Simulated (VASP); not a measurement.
A run of VASP 6.6.1:

INCAR

```
PREC     = Accurate       # precision mode
ENCUT    = 520            # plane-wave cutoff, eV
EDIFF    = 1E-7           # SCF threshold, eV
ISMEAR   = 0              # smearing method
SIGMA    = 0.15           # smearing width, eV
LREAL    = F              # projectors in reciprocal space
LASPH    = T              # aspherical terms in the spheres
NELM     = 80             # most SCF steps
ALGO     = Fast           # electronic algorithm
ISIF     = 2              # what is computed and relaxed
LWAVE    = F              # write WAVECAR
LCHARG   = F              # write CHGCAR
GGA      = PE             # functional
IVDW     = 12             # dispersion correction
NBANDS   = 14             # bands
```

The input KPOINTS:

```
Automatic mesh
0
Gamma
  18 18 4
```

Contents of POSCAR:

```
Al
1.0
    2.8144222649      0.0000000000      0.0000000000
   -1.4072111325      2.4373611784      0.0000000000
    0.0000000000      0.0000000000      9.2410470711
Al
4
Direct
   -0.0862699258      0.0000000000      0.0000000000
    0.3333333333      0.6666666667      0.2500000000
    0.0862699258      0.0000000000      0.5000000000
    0.6666666667      0.3333333333      0.7500000000
```

Potentials or basis: VASP PAW PBE potentials, release 64 (Al).

Run with:

```console
$ cat potpaw_PBE.64/Al/POTCAR > POTCAR
$ mpirun -np 1 vasp_std > vasp.out
```

Hardware: 1 thread of Intel(R) Xeon(R) Platinum 8259CL CPU @ 2.50GHz (Skylake/Cascade Lake), on a shared host.

Q: How long does it take, and how much memory?

A: It took 4.3 min on 1 thread of Intel(R) Xeon(R) Platinum 8259CL CPU @ 2.50GHz (Skylake/Cascade Lake), on a shared host, peak memory 0.32 GiB. Counts: scf iterations 14, k points 273.
